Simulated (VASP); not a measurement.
ZrC, 2 atoms in the cell. It takes space group Fm-3m (No. 225, cubic). The conventional cell has a = 4.670 Å, b = 4.670 Å, c = 4.670 Å, α = 90.00°, β = 90.00°, γ = 90.00°. Within 3.1 Å of Zr (site symmetry m-3m) lie 6 C at 2.33 Å. Within 3.1 Å of C (site symmetry m-3m) lie 6 Zr at 2.33 Å. 

```yaml
Program: VASP 6.6.1
Task: relaxation of cell and atoms
Functional: PBE
Potentials_or_basis: VASP PAW PBE potentials, release 64 (Zr_sv, C)
Cutoff: 600 eV
k_mesh: 16 × 16 × 16
Occupations: gaussian, width 0.1 eV
Spin: no spin polarisation
Dipole_correction: no
Further_INCAR_settings: ALGO = Normal; EDIFF = 1e-07; IBRION = 2; EDIFFG = -0.002; NSW = 100; ISIF = 3
```

Potentials or basis: VASP PAW PBE potentials, release 64 (Zr_sv, C).

Launch:

```sh
$ cat potpaw_PBE.64/Zr_sv/POTCAR potpaw_PBE.64/C/POTCAR > POTCAR
$ mpirun -np 1 vasp_std > vasp.out
```

Hardware: 1 thread of Intel(R) Xeon(R) Processor (Emerald Rapids), with other jobs on the host.

**Question.** How long does it take, and how much memory?

**Answer.** Wall time 9.5 min on 1 thread of Intel(R) Xeon(R) Processor (Emerald Rapids), with other jobs on the host, peak memory 0.21 GiB. Counts: scf iterations 95, k points 145, ion steps 17.
